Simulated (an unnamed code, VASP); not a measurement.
## One calculation of Hf19H2Cl4O37, two programs

```
Hf O H Cl
1.0
    10.77631    0.00000    0.00000
     5.38815    9.33256    0.00000
     0.00000    0.00000   19.89941
Hf O H Cl
19 37 2 4
Direct
  0.88889 0.22222 0.16248
  0.22222 0.22222 0.16248
  0.55556 0.22222 0.16248
  0.88889 0.55556 0.16248
  0.22222 0.55556 0.16248
  0.55556 0.55556 0.16248
  0.88889 0.88889 0.16248
  0.22222 0.88889 0.16248
  0.55556 0.88889 0.16248
  0.99732 0.00049 0.30506
  0.33553 0.00077 0.30510
  0.66636 0.00058 0.30393
  0.99941 0.33454 0.30504
  0.32938 0.32793 0.30396
  0.67607 0.32809 0.30416
  0.99838 0.66775 0.30501
  0.32567 0.68014 0.31038
  0.66670 0.66791 0.30507
  0.41122 0.60989 0.52187
  0.10938 0.44387 0.34307
  0.46189 0.40884 0.35751
  0.78080 0.44330 0.34226
  0.09724 0.78617 0.34181
  0.44960 0.78768 0.34138
  0.77878 0.77589 0.34431
  0.11070 0.11188 0.34286
  0.44375 0.11000 0.34369
  0.77971 0.10995 0.34403
  0.00000 0.00000 0.19933
  0.33333 0.00000 0.19933
  0.66667 0.00000 0.19933
  0.00000 0.33333 0.19933
  0.33333 0.33333 0.19933
  0.66667 0.33333 0.19933
  0.00000 0.66667 0.19933
  0.33333 0.66667 0.19933
  0.66667 0.66667 0.19933
  0.88849 0.22213 0.26730
  0.22220 0.22265 0.26725
  0.55426 0.22504 0.26700
  0.88858 0.55651 0.26696
  0.23381 0.55177 0.27231
  0.54741 0.55174 0.27260
  0.88441 0.89035 0.26648
  0.22316 0.88661 0.26962
  0.55898 0.89032 0.26635
  0.77778 0.77778 0.12563
  0.11111 0.77778 0.12563
  0.44444 0.77778 0.12563
  0.77778 0.11111 0.12563
  0.11111 0.11111 0.12563
  0.44444 0.11111 0.12563
  0.77778 0.44444 0.12563
  0.11111 0.44444 0.12563
  0.44444 0.44444 0.12563
  0.33698 0.67110 0.42061
  0.30310 0.77309 0.42920
  0.44690 0.41500 0.40660
  0.29957 0.86734 0.52915
  0.35545 0.42224 0.50111
  0.65494 0.51088 0.49992
  0.39773 0.58901 0.63911
```

Alike in both runs: task single point; functional revPBE; dispersion D3(BJ); k mesh 1 × 1 × 1; occupations gaussian, width 0.03 eV; no spin polarisation.

|  | VASP | unnamed code |
| --- | --- | --- |
| version | VASP 6.6.1 | unnamed code |
| potentials or method | VASP PAW PBE potentials, release 64 (Hf_pv, O, H, Cl) | scalar-relativistic, plane waves, PAW |
| plane-wave cutoff (eV) | 520 | 420 |
| valence electrons in the cell | 442 | 746 |

|  | VASP | unnamed code | unnamed code less VASP |
| --- | --- | --- | --- |
| rms of the force components (eV/Å) | 0.210 | 0.212 | +0.0018 |

VASP's potentials were made for PBE, not for revPBE. VASP's potentials hold 442 valence electrons a cell and the unnamed code's 746, so a difference there can come from the potentials and not from the codes.

Spin-orbit coupling is off throughout.

Cost of the runs:

- unnamed code: 2.3 s of wall time on 1 NVIDIA H100 GPU, with 4 threads of an AMD EPYC 7R13 (Zen 3).

Each run was timed once on a host shared with other jobs, which can slow it. A time includes anything else that the run computed. The unnamed code was a development build. These times show the scale of the cost.
